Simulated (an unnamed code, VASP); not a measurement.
# Two plane-wave programs on La5O

```xyz
6
Lattice="7.7869 0.0000 0.0000 -3.8935 6.7437 0.0000 0.0000 0.0000 3.5023" Properties=species:S:1:pos:R:3 pbc="T T T"
La    5.8203    0.0000    0.0000
La    3.8935    2.2479    1.7511
La    0.9833    1.7032    0.0000
La    0.0000    4.4958    1.7511
La   -2.9101    5.0405    0.0000
O     0.0000    0.0000    1.7511
```

Change from the starting cell: species swapped into the SrMg5 type (P-62m, No. 189).

Alike in both runs: functional PBE; k mesh 6 × 6 × 12; occupations gaussian, width 0.1 eV; no spin polarisation.

The unnamed code relaxed the structure, and its values are those at the end. VASP's run is a single point on that final structure, the one shown.

|  | VASP | unnamed code |
| --- | --- | --- |
| version | VASP 6.6.1 | unnamed code |
| potentials or method | VASP PAW PBE potentials, release 64 (La, O) | scalar-relativistic, plane waves, PAW |
| plane-wave cutoff (eV) | 520 | 420 |
| valence electrons in the cell | 61 | 61 |

```tsv
	VASP	unnamed code	unnamed code less VASP
gap on the k mesh at the Fermi level (eV)	none	none	-
pressure (GPa)	0.0	0.0	+0.01
```

A gap of «none» marks a metal or a gap that the smearing closes.

Neither program's run includes spin-orbit coupling.

Time and hardware:

|  | unnamed code | VASP |
| --- | --- | --- |
| wall time | 234 s | not given |
| run on | 1 thread | 1 core |
| processor | Intel Xeon at 2.5 GHz (Skylake/Cascade Lake) | Intel Xeon 8259CL |
| launch command | `dft run input.yaml --threads 1 --pin off --max-ram 2560MiB --backend cpu --events-out ev --progress --plain --runs-dir out` | `mpirun -np 1 vasp_std > vasp.out` |

Each run was timed once on a host shared with other jobs, which can slow it. The unnamed code's time covers its whole relaxation, of 3 steps. The unnamed code was a development build. These times show the scale of the cost.
